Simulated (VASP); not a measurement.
Wanted: the native input for a VASP 6.6.1 run.

```yaml
Task: single point
Functional: PBE
Potentials_or_basis: VASP PAW PBE potentials, release 64 (Pt, Au)
Cutoff: 520 eV
k_mesh: 4 × 4 × 4
Occupations: gaussian, width 0.1 eV
Spin: no spin polarisation
Dipole_correction: no
Further_INCAR_settings: LREAL = Auto; ALGO = Fast; EDIFF = 1e-07; NBANDS = 98; ISYM = 0
```

The structure of Pt9Au7 lies in POSCAR:

```
Pt9Au7
1.0
   -4.0249244343      4.0769374548     -4.0649913931
    4.0227745812      4.0562196759      4.0460969744
    4.0232290114     -4.0582545972     -4.0444460159
Pt Au
9 7
Direct
    0.5070663401      0.0112316624      0.5045016379
    0.7423551514      0.4978847362      0.7486917491
    0.2571009649      0.2536474092      0.5004444717
    0.5057935058      0.7521390109      0.7547718591
    0.7473139309     -0.0005314276      0.2456298862
    0.4984727382      0.2484269242      0.2508971617
    0.9948504160      0.0015434230      0.0069332354
    0.7430911707      0.2441269045      0.9968477973
    0.5050699028      0.5002289870      0.9961464264
    0.2523014880      0.0021536942      0.7530263136
    1.0008392107      0.2501740346      0.7507975910
    0.9974801239      0.4946646262      0.4978574955
    0.7476627302      0.7502426473      0.5001773017
    0.2531410059      0.5014409283      0.2514121411
    0.0005647813      0.7512027706      0.2502062225
    0.2509660287      0.7522189897      0.0015628915
```

These files were run (other wordings do the same):

INCAR

```
PREC = Accurate
ENCUT = 520
EDIFF = 1E-7
ISMEAR = 0
SIGMA = 0.1
LREAL = Auto
LASPH = True
NELM = 60
ALGO = Fast
ISIF = 2
LWAVE = False
LCHARG = False
GGA = PE
ISYM = 0
NBANDS = 98
```

KPOINTS

```
regular mesh
0
Gamma
  4 4 4
```

Potentials or basis: VASP PAW PBE potentials, release 64 (Pt, Au).

The run is started by

```sh
$ cat potpaw_PBE.64/Pt/POTCAR potpaw_PBE.64/Au/POTCAR > POTCAR
$ mpirun -np 1 vasp_std > vasp.out
```

It gave:

| Property | Result |
| --- | --- |
| Pressure | -0.4 GPa |
| Largest force | 0.014 eV/Å |
| Band gap on the k mesh | zero (an odd number of electrons rules out a gap without spin polarisation) |

Caveat: spin-orbit coupling is left out, which moves the levels of the heavy elements.

It took 24 min on 1 thread of Intel(R) Xeon(R) 6975P-C (Granite Rapids), on a shared host, peak memory 0.76 GiB.
